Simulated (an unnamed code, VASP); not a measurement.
# Two plane-wave programs on HfO2

```xyz
6
Lattice="-2.2520 2.2520 6.3117 2.2520 -2.2520 6.3117 2.2520 2.2520 -6.3117" Properties=species:S:1:pos:R:3 pbc="T T T"
Hf    0.0000    0.0000    0.0000
Hf    0.0000    2.2520    3.1559
O     0.0000    0.0000   10.1319
O     0.0000    2.2520    5.6474
O     0.0000    2.2520    0.6643
O     0.0000    0.0000    2.4916
```

Alike in both runs: task relaxation of cell and atoms; functional PBE; k mesh 6 × 6 × 6; occupations gaussian, width 0.1 eV; no spin polarisation.

```csv
,VASP,unnamed code
version,VASP 6.6.1,unnamed code
potentials or method,"VASP PAW PBE potentials, release 64 (Hf_pv, O), cutoff 600 eV","scalar-relativistic, plane waves, PAW"
valence electrons in the cell,44,76
```

The unnamed code gave:

- gap on the k mesh at the Fermi level, each at its own relaxed structure (eV): 4.43
- relaxed volume (Å³/atom): 14.33
- relaxed cell length with the largest relative difference (Å): 6.034

**Question.** Estimate VASP's values.

**Answer.** gap on the k mesh at the Fermi level, each at its own relaxed structure (eV): 4.45; relaxed volume (Å³/atom): 14.14; relaxed cell length with the largest relative difference (Å): 6.002.

VASP's potentials hold 44 valence electrons a cell and the unnamed code's 76, so a difference there can come from the potentials and not from the codes.

Neither program's run includes spin-orbit coupling. Noted on VASP's run: the volume moved by over 15 %.

Run times:

- unnamed code: 106 s of wall time on 1 thread of an Arm Neoverse V1, started by `dft run input.yaml --threads 1 --pin off --max-ram 2560MiB --backend cpu --events-out ev --progress --plain --runs-dir out`.

Each run was timed once on a shared host, so it is rough. The unnamed code's time covers its whole relaxation, of 9 steps. The unnamed code was a development build.
